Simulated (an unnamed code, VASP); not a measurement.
# One calculation of FeO, two programs

```
Fe O
1.0
     0.00000    2.15540    2.15540
     2.15540    0.00000    2.15540
     2.15540    2.15540    0.00000
Fe O
1 1
Direct
  0.00000 0.00000 0.00000
  0.50000 0.50000 0.50000
```

Alike in both runs: task single point; functional PBE; k mesh 11 × 11 × 11; occupations gaussian, width 0.012 eV; collinear spin.

|  | VASP | unnamed code |
| --- | --- | --- |
| version | VASP 6.6.1 | unnamed code |
| potentials or method | VASP PAW PBE potentials, release 64 (Fe_sv, O_h) | unnamed-code PAW |
| plane-wave cutoff (eV) | 1340 | 420 |
| valence electrons in the cell | 22 | 22 |

The unnamed code gave:

```
gap on the k mesh at the Fermi level (eV)                     : none
pressure (GPa)                                                : -0.3
net moment per atom (μB)                                      : 2.00
size of the moment on the site where the two differ most (μB) : 0.32
```

Problem. What did VASP give for the same quantities?

Solution. gap on the k mesh at the Fermi level (eV): none; pressure (GPa): -1.0; net moment per atom (μB): 2.00; size of the moment on the site where the two differ most (μB): 0.23.

Site moments also hang on the region over which each program counts them. A gap of «none» marks a metal or a gap that the smearing closes. With one functional, cell and mesh, what is left measures potentials, basis and numerics.

Time and hardware:

- unnamed code: 2.5 s of wall time on 2 threads of an Intel Xeon Platinum 8259CL (Skylake/Cascade Lake), started by `dft run input.yaml --threads 2 --pin off --max-ram 5632MiB --backend cpu --events-out ev --progress --plain --runs-dir out`.

Each run was timed once on a host shared with other jobs, which can slow it. A time includes anything else that the run computed. The unnamed code was a development build.
